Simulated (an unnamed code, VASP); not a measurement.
Cu in VASP and in the unnamed code

```
Cu
1.0
     0.00000    1.75981    1.75981
     1.75981    0.00000    1.75981
     1.75981    1.75981    0.00000
Cu
1
Direct
  0.00000 0.00000 0.00000
```

Alike in both runs: functional LDA; k mesh 10 × 10 × 10; occupations gaussian, width 0.1 eV; no spin polarisation.

The unnamed code relaxed the structure, and its values are those at the end. VASP's run is a single point on that final structure, the one shown.

```csv
,VASP,unnamed code
version,VASP 6.6.1,unnamed code
potentials or method,"VASP PAW LDA potentials, release 64 (Cu), cutoff 520 eV","scalar-relativistic, plane waves, PAW"
valence electrons in the cell,11,19
```

The unnamed code gave:

| Property | Result |
| --- | --- |
| gap on the k mesh at the Fermi level (eV) | none |
| pressure (GPa) | -0.3 |

**Question.** Estimate VASP's values.

**Answer.** gap on the k mesh at the Fermi level (eV): none; pressure (GPa): 1.0.

LDA's correlation is that of Perdew and Zunger in VASP and of Perdew and Wang (1992) in the unnamed code. A gap of «none» marks a metal or a gap that the smearing closes. VASP's potentials hold 11 valence electrons a cell and the unnamed code's 19, so a difference there can come from the potentials and not from the codes.

Time and hardware:

|  | VASP | unnamed code |
| --- | --- | --- |
| wall time | not given | 4 s |
| run on | 1 core | 3 threads |
| processor | Intel Xeon 6975P-C | Intel Xeon at 2.6 GHz (Ice Lake) |
| launch command | `mpirun -np 1 vasp_std > vasp.out` | `dft run input.yaml --threads 3 --pin off --max-ram 6144MiB --backend cpu --events-out ev --progress --plain --runs-dir out` |

Each run was timed once on a shared host, so it is rough. The unnamed code's time covers its whole relaxation, of 5 steps. The unnamed code was a development build.
